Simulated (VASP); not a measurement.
Input of a VASP 6.6.1 run:

Contents of INCAR:

```
  PREC = Accurate
  ENCUT = 750
  EDIFF = 1E-6
  ISMEAR = 0
  SIGMA = 0.01
  LREAL = F
  LASPH = T
  NELM = 120
  ALGO = Normal
  ISIF = 2
  LWAVE = F
  LCHARG = F
  GGA = PE
  NBANDS = 43
  GGA_COMPAT = F
```

The input KPOINTS:

```
regular mesh
0
Gamma
  6 6 6
```

Contents of POSCAR:

```
LiTaO3
1.0
    2.4880661441      1.4364860021      4.4357797408
   -2.4880661441      1.4364860021      4.4357797408
    0.0000000000     -2.8729710387      4.4357797408
Li Ta O
2 2 6
Direct
    0.2808000000      0.2808000000      0.2808000000
    0.7808000000      0.7808000000      0.7808000000
    0.0009000000      0.0009000000      0.0009000000
    0.5009000000      0.5009000000      0.5009000000
    0.1192700000      0.3637000000      0.7264300000
    0.7264300000      0.1192700000      0.3637000000
    0.3637000000      0.7264300000      0.1192700000
    0.2264300000      0.8637000000      0.6192700000
    0.8637000000      0.6192700000      0.2264300000
    0.6192700000      0.2264300000      0.8637000000
```

Potentials or basis: VASP PAW PBE potentials, release 64 (Li_sv, Ta_pv, O).

Run with:

```bash
$ cat potpaw_PBE.64/Li_sv/POTCAR potpaw_PBE.64/Ta_pv/POTCAR potpaw_PBE.64/O/POTCAR > POTCAR
$ mpirun -np 1 vasp_std > vasp.out
```

(1) Estimate the band gap on the k mesh.

(2) Predict the largest force.

(3) Predict the pressure.

## Answers

(1) 4.33 eV (least direct gap 4.36 eV).

(2) 1.776 eV/Å.

(3) 37.8 GPa.

Caveat: the cell stands under pressure; spin-orbit coupling is left out, which moves the levels of the heavy elements; forces of over 1 eV/Å act on the atoms, so gaps and moduli don't describe the material at rest.

The PBE single point behind this (10 atoms in its input) took 5.5 min of wall time on one MPI rank of virtual AMD Turin. The host was shared with other jobs.
